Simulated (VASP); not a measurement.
A run of VASP 6.6.1 is set up as follows.

The input INCAR:

```
PREC = Accurate
ENCUT = 520
EDIFF = 1E-8
ISMEAR = -1
SIGMA = 0.05
LREAL = F
LASPH = T
NELM = 120
ALGO = Normal
ISIF = 2
LWAVE = F
LCHARG = F
LDIPOL = T
IDIPOL = 3
DIPOL = 0.5 0.5 0.500
GGA = PE
LEFG = T
NBANDS = 11
GGA_COMPAT = F
NELMDL = -8
```

Contents of KPOINTS:

```
regular mesh
0
Gamma
  18 18 1
```

The input POSCAR:

```
C
1.0
    2.4665159138      0.0000000000      0.0000000000
   -1.2332579569      2.1360654402      0.0000000000
    0.0000000000      0.0000000000     16.0000000000
C
2
Direct
    0.3333333333      0.6666666667      0.5000000168
    0.6666666667      0.3333333333      0.4999999832
```

Potentials or basis: VASP PAW PBE potentials, release 64 (C).

Command:

```console
$ cat potpaw_PBE.64/C/POTCAR > POTCAR
$ mpirun -np 1 vasp_std > vasp.out
```

**Question.** Estimate the band gap on the k mesh.

**Answer.** Zero (filled and empty bands touch).

Electric field gradients, principal values (V/Å²):
| atom | least | middle | greatest (by size) |
| --- | --- | --- | --- |
| 1 C | -15.275 | -15.276 | 30.551 |
| 2 C | -15.275 | -15.276 | 30.551 |

Caveat: without QUAD_EFG the Cq values of the log hold for a quadrupole moment of 1 mb, not for the nuclei.

The VASP run behind this (2 atoms in its input) took 46 s of wall time on one MPI rank of Intel Xeon 8481C. The host was shared with other jobs, which can slow a run.
